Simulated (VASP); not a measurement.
# As (P6_3mc) in VASP: single point with PBE

Aim: the single point of As with PBE.

All numbers are computed with VASP 6.6.1; they aren't measurements. Logs are shortened: lines on timing, memory, paths and dates and some standing lists are left out, and cuts for length are marked.

## (1) The cell of the first run

It takes space group P6_3mc (No. 186, hexagonal). Conventional cell: a = 3.307 Å, b = 3.307 Å, c = 9.092 Å, α = 90.00°, β = 90.00°, γ = 120.00°. Within 2.5 Å of As (site symmetry 3m) lie 3 As at 1.91 Å. Within 2.5 Å of As (site symmetry 3m) lie 3 As at 1.91 Å.

## (2) Single point, PBE

Input file INCAR:

```
SYSTEM = As
  ALGO = Normal
  EDIFF = 1E-6
  ENCUT = 520
  GGA = PE
  ISIF = 2
  ISMEAR = 0
  LASPH = .True.
  LCHARG = .False.
  LREAL = .False.
  LWAVE = .False.
  NBANDS = 18
  NELM = 80
  PREC = Accurate
  SIGMA = 0.1
```

Input file KPOINTS:

```
k-points
0
Gamma
  6 6 2
  0 0 0
```

Input file POSCAR:

```
As
1.0
    3.3074791725      0.0000000000      0.0000000000
   -1.6537395863      2.8643609859      0.0000000000
    0.0000000000      0.0000000000      9.0922244525
As
4
Direct
    0.0000000000      0.0000000000      0.0000000000
    0.0000000000      0.0000000000      0.5000000000
    0.3333333333      0.6666666667      0.0050000000
    0.6666666667      0.3333333333      0.5050000000
```

Potentials or basis: VASP PAW PBE potentials, release 64 (As).

Command:

```console
$ cat potpaw_PBE.64/As/POTCAR > POTCAR
$ mpirun -np 1 vasp_std > vasp.out
```

OUTCAR:

```text
SYSTEM = As
   EDIFF = 1E-6
   ENCUT = 520
   GGA = PE
   ISIF = 2
   ISMEAR = 0
   LASPH = .True.
   LREAL = .False.
   NELM = 80
   PREC = Accurate

 ion  position               nearest neighbor table
   1  0.000  0.000  0.000-   3 1.91   3 1.91   3 1.91
   2  0.000  0.000  0.500-   4 1.91   4 1.91   4 1.91
   3  0.333  0.667  0.005-   1 1.91   1 1.91   1 1.91
   4  0.667  0.333  0.505-   2 1.91   2 1.91   2 1.91

  LATTYP: Found a hexagonal cell.
 ALAT       =     3.3074791725
 C/A-ratio  =     2.7489891783

  Lattice vectors:

 A1 = (   3.3074791725,   0.0000000000,   0.0000000000)
 A2 = (  -1.6537395863,   2.8643609859,   0.0000000000)
 A3 = (   0.0000000000,   0.0000000000,   9.0922244525)

Analysis of symmetry for initial positions (statically):
=====================================================================
 Subroutine PRICEL returns:
 Original cell was already a primitive cell.

 Routine SETGRP: Setting up the symmetry group for a
 hexagonal supercell.

 Subroutine GETGRP returns: Found 12 space group operations
 (whereof  6 operations were pure point group operations)
 out of a pool of 24 trial point group operations.

The static configuration has the point symmetry C_3v.
 The point group associated with its full space group is C_6v.

Analysis of symmetry for dynamics (positions and initial velocities):
=====================================================================
 Subroutine PRICEL returns:
 Original cell was already a primitive cell.

 Routine SETGRP: Setting up the symmetry group for a
 hexagonal supercell.

 Subroutine GETGRP returns: Found 12 space group operations
 (whereof  6 operations were pure point group operations)
 out of a pool of 24 trial point group operations.

The dynamic configuration has the point symmetry C_3v.
 The point group associated with its full space group is C_6v.

 Subroutine INISYM returns: Found 12 space group operations
 (whereof  6 operations are pure point group operations),
 and found     1 'primitive' translations

----------------------------------------------------------------------------------------

                                     Primitive cell

  volume of cell :      86.1380

  direct lattice vectors                    reciprocal lattice vectors
     3.307479172  0.000000000  0.000000000     0.302345063  0.174559004  0.000000000
    -1.653739586  2.864360986  0.000000000     0.000000000  0.349118007  0.000000000
     0.000000000  0.000000000  9.092224452     0.000000000  0.000000000  0.109984086

  length of vectors
     3.307479172  3.307479173  9.092224452     0.349118007  0.349118007  0.109984086

  position of ions in fractional coordinates (direct lattice)
     0.000000000  0.000000000  0.000000000
     0.000000000  0.000000000  0.500000000
     0.333333333  0.666666667  0.005000000
     0.666666667  0.333333333  0.505000000

  ion indices of the primitive-cell ions
   primitive index   ion index
                 1           1
                 2           2
                 3           3
                 4           4

----------------------------------------------------------------------------------------

 KPOINTS: k-points

Automatic generation of k-mesh.
 Grid dimensions read from file:
 generate k-points for:    6    6    2

 Generating k-lattice:

  Cartesian coordinates                     Fractional coordinates (reciprocal lattice)
     0.050390844  0.029093167  0.000000000     0.166666667  0.000000000  0.000000000
     0.000000000  0.058186335  0.000000000     0.000000000  0.166666667  0.000000000
     0.000000000  0.000000000  0.054992043     0.000000000  0.000000000  0.500000000

  Length of vectors
     0.058186335  0.058186335  0.054992043

  Shift w.r.t. Gamma in fractional coordinates (k-lattice)
     0.000000000  0.000000000  0.000000000

 Subroutine IBZKPT returns following result:
 ===========================================

 Found     14 irreducible k-points:

 Following reciprocal coordinates:
            Coordinates               Weight
  0.000000  0.000000  0.000000      1.000000
  0.166667  0.000000  0.000000      6.000000
  0.333333 -0.000000  0.000000      6.000000
  0.500000  0.000000  0.000000      3.000000
  0.166667  0.166667  0.000000      6.000000
  0.333333  0.166667  0.000000     12.000000
  0.333333  0.333333  0.000000      2.000000
  0.000000  0.000000  0.500000      1.000000
  0.166667  0.000000  0.500000      6.000000
  0.333333 -0.000000  0.500000      6.000000
  0.500000  0.000000  0.500000      3.000000
  0.166667  0.166667  0.500000      6.000000
  0.333333  0.166667  0.500000     12.000000
  0.333333  0.333333  0.500000      2.000000
   k-points           NKPTS =     14   k-points in BZ     NKDIM =     14   number of bands    NBANDS=     18
   number of dos      NEDOS =    301   number of ions     NIONS =      4
   total plane-waves  NPLWV =  54880
   dimension x,y,z NGX =    28 NGY =   28 NGZ =   70
   dimension x,y,z NGXF=    56 NGYF=   56 NGZF=  140
   ions per type =               4
   NGX,Y,Z   is equivalent  to a cutoff of  14.07, 14.07, 12.80 a.u.
   NGXF,Y,Z  is equivalent  to a cutoff of  28.15, 28.15, 25.60 a.u.
 SYSTEM =  As
   PREC   = accura    normal or accurate (medium, high low for compatibility)
   ISTART =      0    job   : 0-new  1-cont  2-samecut
   ICHARG =      2    charge: 1-file 2-atom 10-const
   ISPIN  =      1    spin polarized calculation?
   LNONCOLLINEAR =      F non collinear calculations
   LSORBIT =      F    spin-orbit coupling
   LASPH  =      T    aspherical Exc in radial PAW
   ENCUT  =  520.0 eV  38.22 Ry    6.18 a.u.   6.15  6.15 16.91*2*pi/ulx,y,z
   NELM   =     80;   NELMIN=  2; NELMDL= -5     # of ELM steps
   EDIFF  = 0.1E-05   stopping-criterion for ELM
   LREAL  =      F    real-space projection
   EDIFFG = 0.1E-04   stopping-criterion for IOM
   NSW    =      0    number of steps for IOM
   IBRION =     -1    ionic relax: 0-MD 1-quasi-New 2-CG
   NFREE  =      0    steps in history (QN), initial steepest desc. (CG)
   ISIF   =      2    stress and relaxation
   ISYM   =      2    0-nonsym 1-usesym 2-fastsym
   POTIM  = 0.5000    time-step for ionic-motion
   TEBEG  =    0.0;   TEEND  =   0.0 temperature during run
   PSTRESS=    0.0 pullay stress
   NELECT =      20.0000    total number of electrons
   NUPDOWN=      -1.0000    fix difference up-down
   EMIN   =  10.00;   EMAX   =-10.00  energy-range for DOS
   EFERMI =   0.00;   METHOD = LEGACY
   ISMEAR =     0;   SIGMA  =   0.10  broadening in eV -4-tet -1-fermi 0-gaus
   EFERMI_NEDOS =   21; number of points for ismear=-14 and -15
   IALGO  =     38    algorithm
   IMIX   =      4    mixing-type and parameters
     AMIX     =   0.40;   BMIX     =  1.00
     AMIX_MAG =   1.60;   BMIX_MAG =  1.00
  volume/ion in A,a.u.               =      21.53       145.32
  Fermi-wavevector in a.u.,A,eV,Ry     =   1.006205  1.901452 13.775199  1.012449
  Thomas-Fermi vector in A             =   2.138933
   LORBIT       =      0    0 simple, 1 ext, 2 COOP (PROOUT), +10 PAW based schemes
   GGA     = PE    functional components
   LHFCALC =     F    Hartree Fock is set to
   AEXX    =    0.0000 exact exchange contribution
   IVDW    =     0    specifies the selected vdW correction
   LEPSILON=     F    determine dielectric tensor
   LRPA    =     F    only Hartree local field effects (RPA)
 non-spin polarized calculation
 Gauss-broadening in eV      SIGMA  =   0.10
  energy-cutoff  :      520.00
  volume of cell :       86.14
 maximum number of plane-waves:      2352
 NGX is ok and might be reduce to    28

 number of electron      20.0000000 magnetization

 Free energy of the ion-electron system (eV)
  ---------------------------------------------------
  ext. energy  EPLUGINS =         0.00000000
  ---------------------------------------------------
  free energy    TOTEN  =         1.17832355 eV

  energy without entropy =        1.19082266  energy(sigma->0) =        1.18457311

 E-fermi :   6.3833     XC(G=0):  -9.0035

 val. band max:        6.3572973564   @ k =   0.3333  -0.0000   0.5000
 cond. band min:       6.3851647169   @ k =   0.0000   0.0000   0.5000
 fundamental gap:      0.0278673604
 Fermi energy:         6.3833131787

 k-point     1 :       0.0000    0.0000    0.0000
  band No.  band energies     occupation
      1     -14.0653      2.00000
      2     -14.0236      2.00000
      3      -2.2711      2.00000
      4      -1.5315      2.00000
      5       0.7218      2.00000
      6       0.7218      2.00000
[... 10 lines left out ...]
     17      12.1056      0.00000
     18      12.7786      0.00000

 k-point     2 :       0.1667    0.0000    0.0000
  band No.  band energies     occupation
      1     -13.5924      2.00000
      2     -13.5512      2.00000
      3      -2.0898      2.00000
      4      -2.0653      2.00000
      5      -1.7728      2.00000
      6      -1.0411      2.00000
[... 10 lines left out ...]
     17      10.2554      0.00000
     18      11.7133      0.00000

 k-point     3 :       0.3333   -0.0000    0.0000
  band No.  band energies     occupation
      1     -12.2093      2.00000
      2     -12.1706      2.00000
      3      -5.9945      2.00000
      4      -5.9624      2.00000
      5      -1.4646      2.00000
      6      -1.4414      2.00000
[... 10 lines left out ...]
     17      13.1142      0.00000
     18      13.7233      0.00000

 k-point     4 :       0.5000    0.0000    0.0000
  band No.  band energies     occupation
      1     -10.6544      2.00000
      2     -10.6348      2.00000
      3      -8.4407      2.00000
      4      -8.4245      2.00000
      5      -1.9483      2.00000
      6      -1.9246      2.00000
[... 165 lines left out ...]
      4      -4.6303      2.00000
      5      -2.0686      2.00000
      6      -2.0686      2.00000
[... 10 lines left out ...]
     17      12.2072      0.00000
     18      12.2072      0.00000

 k-point    13 :       0.3333    0.1667    0.5000
  band No.  band energies     occupation
      1     -10.9074      2.00000
      2     -10.9074      2.00000
      3      -7.5940      2.00000
      4      -7.5940      2.00000
      5      -3.4343      2.00000
      6      -3.4343      2.00000
[... 10 lines left out ...]
     17      12.2412      0.00000
     18      12.2412      0.00000

 k-point    14 :       0.3333    0.3333    0.5000
  band No.  band energies     occupation
      1      -9.1404      2.00000
      2      -9.1404      2.00000
      3      -9.1384      2.00000
      4      -9.1384      2.00000
      5      -4.8642      2.00000
      6      -4.8642      2.00000
[... 10 lines left out ...]
     17      11.8278      0.00000
     18      11.8278      0.00000

------------------------ aborting loop because EDIFF is reached ----------------------------------------

  FORCE on cell =-STRESS in cart. coord.  units (eV):
  Direction    XX          YY          ZZ          XY          YZ          ZX
  --------------------------------------------------------------------------------------
  -------------------------------------------------------------------------------------
  Total       83.2839215     83.2839215     -0.3407722     -0.0000000      0.0000000     -0.0000000
  in kB     1549.0902934   1549.0902934     -6.3384020     -0.0000000      0.0000000     -0.0000000
  external PRESSURE =    1030.6140616 kB  Pullay stress =       0.0000000 kB

 VOLUME and BASIS-vectors are now :
 -----------------------------------------------------------------------------
  energy-cutoff  :      520.00
  volume of cell :       86.14
      direct lattice vectors                 reciprocal lattice vectors
     3.307479172  0.000000000  0.000000000     0.302345063  0.174559004  0.000000000
    -1.653739586  2.864360986  0.000000000     0.000000000  0.349118007  0.000000000
     0.000000000  0.000000000  9.092224452     0.000000000  0.000000000  0.109984086

 POSITION                                       TOTAL-FORCE (eV/Angst)
 -----------------------------------------------------------------------------------
      0.00000      0.00000      0.00000         0.000000     -0.000000     -1.048808
      0.00000      0.00000      4.54611        -0.000000      0.000000     -1.048808
     -0.00000      1.90957      0.04546        -0.000000      0.000000      1.048808
      1.65374      0.95479      4.59157         0.000000     -0.000000      1.048808
 -----------------------------------------------------------------------------------
    total drift:                                0.000000      0.000000     -0.000074

  FREE ENERGIE OF THE ION-ELECTRON SYSTEM (eV)
  ---------------------------------------------------
  free  energy   TOTEN  =         1.1783235526 eV

  energy  without entropy=        1.1908226647  energy(sigma->0) =        1.18457311
```

It took 29 s on 1 thread of Intel Xeon Platinum 8488C (Sapphire Rapids), shared host; peak memory 0.21 GiB.

Results:

| Quantity | Value |
| --- | --- |
| Free energy | 1.1783 eV |
| Pressure | 103.1 GPa |
| Largest force | 1.049 eV/Å |
| Band gap on the k mesh | zero (bands 10 and 11 overlap by 3.17 eV) |

Forces in eV/Å, atoms in the order of the input:
```
As   0.000  0.000 -1.049
As   0.000  0.000 -1.049
As   0.000  0.000  1.049
As   0.000  0.000  1.049
```

Caveat: the k points lie up to 0.37 Å⁻¹ apart, too coarse for converged energies and pressures of a metal; this functional lacks dispersion, which binds layers or chains, so the pressure and a relaxed spacing across them are unreliable; forces of over 1 eV/Å act on the atoms, so gaps and moduli don't describe the material at rest.

The gap in the log of VASP goes by the Fermi energy; the results here count the filled bands.